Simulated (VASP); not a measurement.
NiO: single point with PBE

The system is NiO.

```xyz
2
Lattice="0.0000 2.0950 2.0322 2.0950 0.0000 2.0322 2.0950 2.0950 0.0000" Properties=species:S:1:pos:R:3 pbc="T T T"
Ni    0.0000    0.0000    0.0000
O     2.0950    2.0950    2.0322
```

This cell differs from its parent crystal: z stretched by -3 %, then relaxed in part.

- Program: VASP 6.6.1
- Task: single point
- Functional: PBE
- Potentials or basis: VASP PAW PBE potentials, release 64 (Ni, O)
- Cutoff: 520 eV
- k mesh: 19 × 19 × 19
- Occupations: fermi-dirac, width 0.05 eV
- Spin: collinear spin, ferromagnetic start
- Starting moments: [2.0, 0.0] μB

```yaml
Pressure: 8.8 GPa
Net_moment: 1.62 μB per cell
Site_moments: Ni +1.34; O +0.24 μB
Valence_electrons_inside_the_program's_atomic_spheres: Ni 9.04; O 4.99
```

Stress tensor (GPa, compression positive):
```
 7.45  0.00  0.00
 0.00  7.45  0.00
 0.00  0.00 11.54
```

Levels at points of the mesh, in eV from the Fermi level:
Spin up:
| k point | band 7 | band 8 | band 9 | band 10 | band 11 | band 12 |
| --- | --- | --- | --- | --- | --- | --- |
| (0.00, 0.00, 0.00) | -2.72 | -2.72 | -2.57 | 1.63 | 17.89 | 19.05 |
Spin down:
```csv
k point,band 3,band 4,band 5,band 6,band 7,band 8,band 9,band 10,band 11,band 12
"(0.00, 0.00, 0.00)",-2.64,-2.64,-1.96,-1.96,-1.82,-0.74,-0.74,1.97,17.84,19.26
```

Wall time 2.3 min on 1 thread of Intel(R) Xeon(R) 6975P-C (Granite Rapids), on a shared host, peak memory 0.39 GiB.

Caveat: the cell differs from its parent crystal (z stretched by -3 %, then relaxed in part); the cell stands under pressure; a cell with one magnetic atom can't hold antiferromagnetic order, which such compounds often take; semilocal functionals often make such compounds metallic where correlation or magnetic order opens a gap, which also shifts bond lengths.
